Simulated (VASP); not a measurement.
Wanted: the native input for a VASP 6.6.1 run.

```
Task                   : single point
Functional             : LDA
Potentials or basis    : VASP PAW LDA potentials, release 64 (Ni, O)
Cutoff                 : 600 eV
k mesh                 : 13 × 13 × 7
Occupations            : gaussian, width 0.05 eV
Spin                   : collinear spin, ferromagnetic start
Starting moments       : [1.0, 0.0, 0.0] μB
Dipole correction      : no
Further INCAR settings : ALGO = Normal; EDIFF = 1e-06; NBANDS = 22
```

The structure of NiO2 lies in POSCAR:

```
NiO2
1.0
    2.7987818650      0.0000000000      0.0000000000
   -1.3993909325      2.4238161948      0.0000000000
    0.0000000000      0.0000000000      4.6182730000
Ni O
1 2
Direct
    0.0000000000      0.0000000000      0.5000000000
    0.3333333333      0.6666666667      0.2939610000
    0.6666666667      0.3333333333      0.7082043116
```

One way to write it, as run:

INCAR

```
PREC = Accurate ; ENCUT = 600
EDIFF = 1E-6 ; ISMEAR = 0
SIGMA = 0.05 ; LREAL = F
LASPH = T ; NELM = 200
ALGO = Normal ; ISIF = 2
LWAVE = F ; LCHARG = F
ISPIN = 2 ; MAGMOM = 1 0 0
LORBIT = 11 ; LMAXMIX = 4
NBANDS = 22 ; GGA_COMPAT = F
```

KPOINTS

```
Automatic mesh
0
Gamma
  13 13 7
```

Potentials or basis: VASP PAW LDA potentials, release 64 (Ni, O).

Launch:

```bash
$ cat potpaw_LDA.64/Ni/POTCAR potpaw_LDA.64/O/POTCAR > POTCAR
$ mpirun -np 1 vasp_std > vasp.out
```

Results of the run:

The pressure is -11.3 GPa. The largest force is 0.962 eV/Å, the band gap on the k mesh is 0.82 eV (least direct gap 1.03 eV) and the net moment is 0.00 μB per cell. The valence electrons inside the program's atomic spheres are Ni 9.53; O 4.88, 4.87.

Caveat: the cell stands under tension; the moments typed at the start vanished in this run.

It took 2.5 min on 1 thread of Oxide Virtual Turin-like Processor, with other jobs on the host, peak memory 0.24 GiB.
